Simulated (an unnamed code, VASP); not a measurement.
# Fe in VASP and in the unnamed code

```
CELL_PARAMETERS angstrom
2.53343 0.00000 0.00000
0.00000 2.53343 0.00000
0.00000 0.00000 3.91627
ATOMIC_POSITIONS crystal
Fe 0.00000 0.00000 0.00000
Fe 0.50000 0.50000 0.50000
```

Alike in both runs: task single point; functional RPBE; k mesh 14 × 14 × 10; occupations fermi-dirac, width 0.05 eV; collinear spin.

|  | VASP | unnamed code |
| --- | --- | --- |
| version | VASP 6.6.1 | unnamed code |
| potentials or method | VASP PAW PBE potentials, release 64 (Fe) | plane waves (420 eV) with PAW, scalar-relativistic |
| plane-wave cutoff (eV) | 600 | 420 |
| valence electrons in the cell | 16 | 32 |

```tsv
	VASP	unnamed code	unnamed code less VASP
pressure (GPa)	-12.7	-13.1	-0.48
traceless stress, the component that is largest in VASP (GPa)	2.15	2.25	+0.100
net moment per atom (μB)	0.00	0.00	0.000
size of the moment on the site where the two differ most (μB)	2.25	2.20	-0.050
```

VASP's potentials were made for PBE, not for RPBE. Site moments also hang on the region over which each program counts them. VASP's potentials hold 16 valence electrons a cell and the unnamed code's 32, so a difference there can come from the potentials and not from the codes.

Run times:

|  | VASP | unnamed code |
| --- | --- | --- |
| wall time | not given | 19 s |
| run on | 1 core | 2 threads |
| processor | virtual AMD Turin | Arm Neoverse V1 |
| launch command | `mpirun -np 1 vasp_std > vasp.out` | `dft run input.yaml --threads 2 --pin off --max-ram 5120MiB --backend cpu --events-out ev --progress --plain --runs-dir out` |

Each time is that of a single run on a host shared with other jobs, which can slow it. A time includes anything else that the run computed. The unnamed code was a development build.
